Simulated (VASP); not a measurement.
A run of VASP 6.6.1:

The input POSCAR:

```
BaGa2H2
1.0
    4.5120736770      0.0000000000      0.0000000000
   -2.2560368385      3.9075704281      0.0000000000
    0.0000000000      0.0000000000      4.9574294599
H Ba Ga
2 1 2
Direct
    0.3333333333      0.6666666667      0.1306611985
    0.6666666667      0.3333333333      0.8693388015
    0.0000000000      0.0000000000      0.0000000000
    0.3333333333      0.6666666667      0.4679178294
    0.6666666667      0.3333333333      0.5320821706
```

INCAR.step1

```
PREC = Accurate
ENCUT = 520
ISMEAR = -1
SIGMA = 0.1
LREAL = F
LASPH = T
NELM = 60
NBANDS = 27
GGA = PE
ALGO = Normal
EDIFF = 1E-4
LWAVE = T
LCHARG = F
```

File INCAR.step2:

```
PREC = Accurate
ENCUT = 520
EDIFF = 1E-6
ISMEAR = -1
SIGMA = 0.1
LREAL = F
LASPH = T
NELM = 60
ALGO = Normal
ISIF = 2
LWAVE = F
LCHARG = F
METAGGA = R2SCAN
LMIXTAU = T
NBANDS = 27
ISTART = 1
```

File KPOINTS:

```
regular mesh
0
Gamma
  7 7 6
```

Potentials or basis: VASP PAW PBE potentials, release 64 (H, Ba_sv, Ga_d).

Command:

```bash
$ cat potpaw_PBE.64/H/POTCAR potpaw_PBE.64/Ba_sv/POTCAR potpaw_PBE.64/Ga_d/POTCAR > POTCAR
$ cp INCAR.step1 INCAR
$ mpirun -np 1 vasp_std > vasp.out
$ cp INCAR.step2 INCAR
$ mpirun -np 1 vasp_std > vasp.out
```

Hardware: 1 thread of Intel(R) Xeon(R) Processor (Emerald Rapids), on a shared host.

Question: How long does it take, and how much memory?

Answer: Wall time 4.8 min on 1 thread of Intel(R) Xeon(R) Processor (Emerald Rapids) (shared host), peak memory 0.29 GiB. Counts: k points 40.
